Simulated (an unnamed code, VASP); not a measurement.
## SiO2 in VASP and in the unnamed code

```
Si O
1.0
    -4.45533    4.45533    2.60736
     4.45533   -4.45533    2.60736
     4.20832    4.70234   -2.46281
Si O
4 8
Cartesian
  1.5573 1.5960 0.0673
  -2.8148 2.9509 2.6075
  2.8148 -2.9509 2.6072
  2.6510 3.1063 2.6846
  2.1042 2.3512 1.3760
  2.2277 -2.2277 1.3037
  -2.2277 2.2277 1.3037
  2.1042 2.3512 -1.2314
  2.0510 0.0578 0.0440
  -0.2028 7.5233 0.1016
  -0.0442 1.6344 0.0429
  6.6126 0.1892 0.1005
```

Change from the starting cell: shear of c along a, cell held, atoms relaxed: +6.0 %.

Alike in both runs: functional LDA; k mesh 6 × 6 × 6; occupations gaussian, width 0.02 eV; no spin polarisation.

The unnamed code relaxed the structure, and its values are those at the end. VASP's run is a single point on that final structure, the one shown.

```csv
,VASP,unnamed code
version,VASP 6.6.1,unnamed code
potentials or method,"VASP PAW LDA potentials, release 64 (Si, O)","scalar-relativistic, plane waves, PAW"
plane-wave cutoff (eV),520,420
valence electrons in the cell,64,64
```

The unnamed code gave:

* gap on the k mesh at the Fermi level (eV): 5.31
* least direct gap on the mesh (eV): 5.32
* pressure (GPa): -1.7
* rms of the force components (eV/Å): 0.000

Q: Which values does VASP return?

A: gap on the k mesh at the Fermi level (eV): 5.30; least direct gap on the mesh (eV): 5.32; pressure (GPa): -1.3; rms of the force components (eV/Å): 0.010.

LDA's correlation is that of Perdew and Zunger in VASP and of Perdew and Wang (1992) in the unnamed code. The unnamed code's warnings: stress scf threshold loose.

How long it took:

|  | VASP | unnamed code |
| --- | --- | --- |
| wall time | not given | 85 s |
| run on | 1 core | 2 threads |
| processor | Intel Xeon Platinum 8488C (Sapphire Rapids) | Intel Xeon Platinum 8488C (Sapphire Rapids) |
| launch command | `mpirun -np 1 vasp_std > vasp.out` | `dft run input.yaml --threads 2 --pin off --max-ram 5120MiB --backend cpu --events-out ev --progress --plain --runs-dir out` |

Each run was timed once on a host shared with other jobs, which can slow it. The unnamed code's time covers its whole relaxation, of 5 steps. The unnamed code was a development build.
